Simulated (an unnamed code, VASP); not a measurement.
**MgF2: VASP beside the unnamed code**

```xyz
3
Lattice="0.0000 2.4994 2.4994 2.4994 0.0000 2.4994 2.4994 2.4994 0.0000" Properties=species:S:1:pos:R:3 pbc="T T T"
Mg    0.0000    0.0000    0.0000
F     1.2497    1.2497    1.2497
F     3.7491    3.7491    3.7491
```

Change from the starting cell: volume scaled by 1, crystal datasets.

Alike in both runs: task single point; functional PBE; k mesh 11 × 11 × 11; occupations fermi-dirac, width 0.08 eV; no spin polarisation.

```csv
,VASP,unnamed code
version,VASP 6.6.1,unnamed code
potentials or method,"VASP PAW PBE potentials, release 64 (Mg, F), cutoff 600 eV","all-electron PAW with datasets made for the crystal, scalar-relativistic"
```

```tsv
	VASP	unnamed code	unnamed code less VASP
gap on the k mesh at the Fermi level (eV)	6.16	6.18	+0.026
pressure (GPa)	-1.1	0.1	+1.18
```

The unnamed code ran all-electron here, and VASP with PAW potentials.

Run times:

- unnamed code: 5.5 s of wall time on 1 thread of an Intel Xeon Platinum 8488C (Sapphire Rapids), started by `dft run input.yaml --threads 1 --pin off --max-ram 3072MiB --backend cpu --events-out ev --progress --plain --runs-dir out`.

Each run was timed once on a shared host, so it is rough. A run may also have computed things that aren't shown. The unnamed code was a development build. These times show the scale of the cost.
